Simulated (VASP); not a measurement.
Set up this calculation in VASP 6.6.1, as the native input.

```
Task                   : single point
Functional             : r2SCAN
Dispersion             : D3(BJ)
Potentials or basis    : VASP PAW PBE potentials, release 64 (Sn_d, Te)
Cutoff                 : 550 eV
k mesh                 : 6 × 6 × 6
Occupations            : gaussian, width 0.05 eV
Spin                   : no spin polarisation
Dipole correction      : no
Further INCAR settings : ALGO = Normal; EDIFF = 1e-06; NBANDS = 17
```

SnTe:

```
CELL_PARAMETERS angstrom
0.00000 3.21370 3.21370
3.21370 0.00000 3.21370
3.21370 3.21370 0.00000
ATOMIC_POSITIONS crystal
Sn 0.50000 0.50000 0.50000
Te 0.00000 0.00000 0.00000
```

The input as run:

POSCAR

```
SnTe
1.0
    0.0000000000      3.2137030217      3.2137030217
    3.2137030217      0.0000000000      3.2137030217
    3.2137030217      3.2137030217      0.0000000000
Sn Te
1 1
Direct
    0.5000000000      0.5000000000      0.5000000000
    0.0000000000      0.0000000000      0.0000000000
```

INCAR.step1

```
PREC = Accurate ; ENCUT = 550
ISMEAR = 0 ; SIGMA = 0.05
LREAL = F ; LASPH = T
NELM = 120 ; NBANDS = 17
GGA = PE ; ALGO = Normal
EDIFF = 1E-5 ; LWAVE = T
LCHARG = F ; GGA_COMPAT = F
```

INCAR.step2

```
PREC = Accurate ; ENCUT = 550
EDIFF = 1E-6 ; ISMEAR = 0
SIGMA = 0.05 ; LREAL = F
LASPH = T ; NELM = 120
ALGO = Normal ; ISIF = 2
LWAVE = F ; LCHARG = F
METAGGA = R2SCAN ; LMIXTAU = T
IVDW = 12 ; VDW_S6 = 1.0
VDW_S8 = 0.78981345 ; VDW_A1 = 0.49484001
VDW_A2 = 5.73083694 ; NBANDS = 17
ISTART = 1 ; GGA_COMPAT = F
```

KPOINTS

```
Automatic mesh
0
Gamma
  6 6 6
```

Potentials or basis: VASP PAW PBE potentials, release 64 (Sn_d, Te).

The run is started by

```bash
$ cat potpaw_PBE.64/Sn_d/POTCAR potpaw_PBE.64/Te/POTCAR > POTCAR
$ cp INCAR.step1 INCAR
$ mpirun -np 1 vasp_std > vasp.out
$ cp INCAR.step2 INCAR
$ mpirun -np 1 vasp_std > vasp.out
```

It gave:

| Property | Result |
| --- | --- |
| Pressure | -1.8 GPa |
| Band gap on the k mesh | 0.21 eV |
| Dispersion energy per atom | -0.177 eV |

Caveat: three body term missing; semilocal functionals underestimate gaps, and a narrow one can read as zero; the PAW data sets were made with another functional, which shifts forces and pressure a little; spin-orbit coupling is left out, which moves the levels of the heavy elements.

It took 79 s on 1 thread of Intel Xeon 8481C, on a shared host, peak memory 0.23 GiB.
